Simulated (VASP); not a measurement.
A run of VASP 6.6.1 is set up as follows.

Contents of INCAR:

```
PREC = Accurate
ENCUT = 520
EDIFF = 1E-6
ISMEAR = 1
SIGMA = 0.1
LREAL = False
LASPH = True
NELM = 120
ALGO = Normal
ISIF = 2
LWAVE = False
LCHARG = False
LDIPOL = True
IDIPOL = 3
DIPOL = 0.5 0.5 0.500
GGA = CA
NBANDS = 51
GGA_COMPAT = False
NELMDL = -8
```

KPOINTS

```
Automatic mesh
0
Gamma
  14 10 1
```

POSCAR

```
AlNi
1.0
    2.8323626019      0.0000000000      0.0000000000
    0.0000000000      4.0055656166      0.0000000000
    0.0000000000      0.0000000000     24.0138873025
Ni Al
6 6
Direct
    0.0000000000      0.0000000000      0.2965942520
    0.0000000000      0.5000000000      0.3754616713
    0.0000000000      0.0000000000      0.4578342437
    0.0000000000      0.5000000000      0.5421671365
    0.0000000000      0.0000000000      0.6245396766
    0.0000000000      0.5000000000      0.7034071348
    0.5000000000      0.5000000000      0.2880077694
    0.5000000000      0.0000000000      0.3750931120
    0.5000000000      0.5000000000      0.4586336769
    0.5000000000      0.0000000000      0.5413676948
    0.5000000000      0.5000000000      0.6249082901
    0.5000000000      1.0000000000      0.7119935897
```

Potentials or basis: VASP PAW LDA potentials, release 64 (Ni, Al).

Command:

```bash
$ cat potpaw_LDA.64/Ni/POTCAR potpaw_LDA.64/Al/POTCAR > POTCAR
$ mpirun -np 1 vasp_std > vasp.out
```

What does it give for the largest force?

0.037 eV/Å.

What does it give for the band gap on the k mesh?

Zero (bands 39 and 40 overlap by 1.27 eV).

Forces in eV/Å, atoms in the order of the input:
```
Ni   0.000  0.000 -0.037
Ni   0.000  0.000 -0.001
Ni   0.000  0.000 -0.003
Ni   0.000  0.000  0.003
Ni   0.000  0.000  0.001
Ni   0.000  0.000  0.037
Al   0.000  0.000 -0.006
Al   0.000  0.000  0.018
Al   0.000  0.000 -0.002
Al   0.000  0.000  0.002
Al   0.000  0.000 -0.018
Al   0.000  0.000  0.006
```

Spin polarisation is off, so any magnetic state and its effect on volume and gap are missing.

The LDA single point behind this (12 atoms in its input) needed 35 min of wall time on one MPI rank of Intel Xeon 8259CL. The host was shared with other jobs.
